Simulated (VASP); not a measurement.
Runs of VASP 6.6.1 on CdI2. The structure is that of space group P-3m1 (No. 164), or close to it. The cells are those of the table. 

```tsv
level	cell	gap on the mesh (eV)	pressure (GPa)	largest force (eV/Å)
PBE	a = 4.300, b = 4.300, c = 6.949 Å, angles 90.0, 90.0, 120.0°, 3 atoms	2.35	0.6	(b)
PBE	a = 4.327, b = 4.327, c = 6.994 Å, angles 90.0, 90.0, 120.0°, 3 atoms	2.29	0.0	0.16
PBE	a = 4.272, b = 4.272, c = 6.904 Å, angles 90.0, 90.0, 120.0°, 3 atoms	2.39	1.2	(c)
PBEsol	a = 4.327, b = 4.327, c = 6.994 Å, angles 90.0, 90.0, 120.0°, 3 atoms	(d)	(a)	0.36
PBE	a = 4.216, b = 4.216, c = 6.813 Å, angles 90.0, 90.0, 120.0°, 3 atoms	2.43	2.8	0.26
PBE	a = 4.157, b = 4.157, c = 6.719 Å, angles 90.0, 90.0, 120.0°, 3 atoms	2.46	4.7	0.53
PBE	a = 4.244, b = 4.244, c = 6.859 Å, angles 90.0, 90.0, 120.0°, 3 atoms	2.41	2.0	0.14
PBEsol	a = 4.300, b = 4.300, c = 6.949 Å, angles 90.0, 90.0, 120.0°, 3 atoms	2.24	-1.5	0.27
```

Alike in all rows: task single point; potentials or basis VASP PAW PBE potentials, release 64 (I, Cd); no spin polarisation; k mesh 7 × 7 × 4; cutoff (eV) 500; smearing fermi-dirac 0.05 eV.

Task: Fill in the values left out.

Result: (a) -2.0; (b) 0.07; (c) 0.03; (d) 2.19.

Caveats: spin-orbit coupling is left out, which moves the levels of the heavy elements; this functional lacks dispersion, which binds the layers, so the pressure and a relaxed spacing across them are unreliable; the PAW data sets were made with another functional, which shifts forces and pressure a little (some runs).

A k mesh can miss the band edges, and the runs leave out spin-orbit coupling on Cd, I.

Wall times with 3 atoms in the input: PBE single point (6 runs), 18 to 22 s each on one MPI rank of Intel Xeon 6975P-C (Granite Rapids); PBEsol single point (2 runs), 38 to 39 s each on one MPI rank of Intel Xeon Platinum 8259CL (Skylake/Cascade Lake). Launch command: `mpirun -np 1 vasp_std > vasp.out`. The times give a sense of scale, and aren't a controlled comparison. The hosts were shared, so the times are rough.
